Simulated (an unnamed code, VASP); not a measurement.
**Be in VASP and in the unnamed code**

```
Be
1.0
    -4.98565    2.49283   -2.49283
    -2.49283   -2.49283   -4.98565
    -4.98565   -2.49283    2.49283
Be
23
Direct
  0.79519 0.66667 0.59067
  0.41667 0.66667 0.75000
  0.55943 0.66667 0.36389
  0.66634 0.66667 0.98257
  0.03815 0.66667 0.90933
  0.16699 0.66667 0.51743
  0.27390 0.66667 0.13611
  0.71290 0.32631 0.86778
  0.83220 0.32234 0.49475
  0.95599 0.36006 0.12917
  0.46079 0.32631 0.63222
  0.58776 0.32448 0.25000
  0.07529 0.34941 0.75000
  0.18395 0.36006 0.37083
  0.34545 0.32234 0.00525
  0.75804 0.98392 0.75000
  0.87735 0.97327 0.37083
  0.37254 0.00702 0.86778
  0.48788 0.01099 0.49475
  0.64938 0.97327 0.12917
  0.12044 0.00702 0.63222
  0.24557 0.00885 0.25000
  0.00113 0.01099 0.00525
```

Change from the starting cell: Be vacancy after atom 1 has jumped, atoms relaxed.

Alike in both runs: functional PBEsol; k mesh 6 × 6 × 4; occupations gaussian, width 0.1 eV; no spin polarisation.

The unnamed code relaxed the structure, and its values are those at the end. VASP's run is a single point on that final structure, the one shown.

```csv
,VASP,unnamed code
version,VASP 6.6.1,unnamed code
potentials or method,"VASP PAW PBE potentials, release 64 (Be)","scalar-relativistic, plane waves, PAW"
plane-wave cutoff (eV),520,420
valence electrons in the cell,46,46
```

The unnamed code gave:

```
gap on the k mesh at the Fermi level (eV) : none
pressure (GPa)                            : -2.4
rms of the force components (eV/Å)        : 0.005
```

**Question.** Estimate VASP's values.

**Answer.** gap on the k mesh at the Fermi level (eV): none; pressure (GPa): -2.1; rms of the force components (eV/Å): 0.004.

VASP's potentials were made for PBE, not for PBEsol. A gap of «none» marks a metal or a gap that the smearing closes. The unnamed code's warnings: stress scf threshold loose.

Cost of the runs:

|  | VASP | unnamed code |
| --- | --- | --- |
| wall time | not given | 37 s |
| run on | 1 core | 4 threads |
| processor | AMD EPYC 7571 | Intel Xeon Platinum 8259CL (Skylake/Cascade Lake) |
| launch command | `mpirun -np 1 vasp_std > vasp.out` | `dft run input.yaml --threads 4 --pin off --max-ram 9216MiB --backend cpu --events-out ev --progress --plain --runs-dir out` |

Each time is that of a single run on a host shared with other jobs, which can slow it. The unnamed code's time covers its whole relaxation, of 5 steps. The unnamed code was a development build. These times show the scale of the cost.
